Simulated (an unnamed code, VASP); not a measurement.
Two plane-wave programs on Al2O3

```xyz
10
Lattice="2.4422 1.4100 4.1427 -2.4422 1.4100 4.1427 0.0000 -2.8200 4.1427" Properties=species:S:1:pos:R:3 pbc="T T T"
Al    0.0000    0.0000   10.4460
Al    0.0000    0.0000    8.1963
Al    0.0000    0.0000    1.9822
Al    0.0000    0.0000    4.2319
O    -0.9483   -1.4100    5.1784
O     1.6952   -0.1162    5.1784
O    -0.7470    1.5262    5.1784
O     0.9483    1.4100    7.2498
O    -1.6952    0.1162    7.2498
O     0.7470   -1.5262    7.2498
```

Alike in both runs: task single point; functional PBEsol; k mesh 6 × 6 × 6; occupations gaussian, width 0.05 eV; no spin polarisation.

```csv
,VASP,unnamed code
version,VASP 6.6.1,unnamed code
potentials or method,"VASP PAW PBE potentials, release 64 (Al, O)","scalar-relativistic, plane waves, PAW"
plane-wave cutoff (eV),520,520
valence electrons in the cell,48,48
```

|  | VASP | unnamed code | unnamed code less VASP |
| --- | --- | --- | --- |
| gap on the k mesh at the Fermi level (eV) | 5.70 | 5.70 | -0.002 |
| least direct gap on the mesh (eV) | 5.70 | 5.70 | -0.002 |
| pressure (GPa) | 5.5 | 5.2 | -0.23 |
| traceless stress, the component that is largest in VASP (GPa) | 31.21 | 31.13 | -0.072 |
| rms of the force components (eV/Å) | 1.648 | 1.628 | -0.0195 |

VASP's potentials were made for PBE, not for PBEsol, and the unnamed code warns of the same on its side. Atom by atom the forces differ by 0.022 eV/Å (rms over components). The functional is the same, so the differences come from potentials, cutoffs and numerics.

Run times:

- unnamed code: 7.9 s of wall time on 2 threads of an Arm Neoverse N1, started by `dft run input.yaml --threads 2 --pin off --max-ram 4096MiB --backend cpu --events-out ev --progress --plain --runs-dir out`.

Each run was timed once on a host shared with other jobs, which can slow it. A run may also have computed things that aren't shown. The unnamed code was a development build.
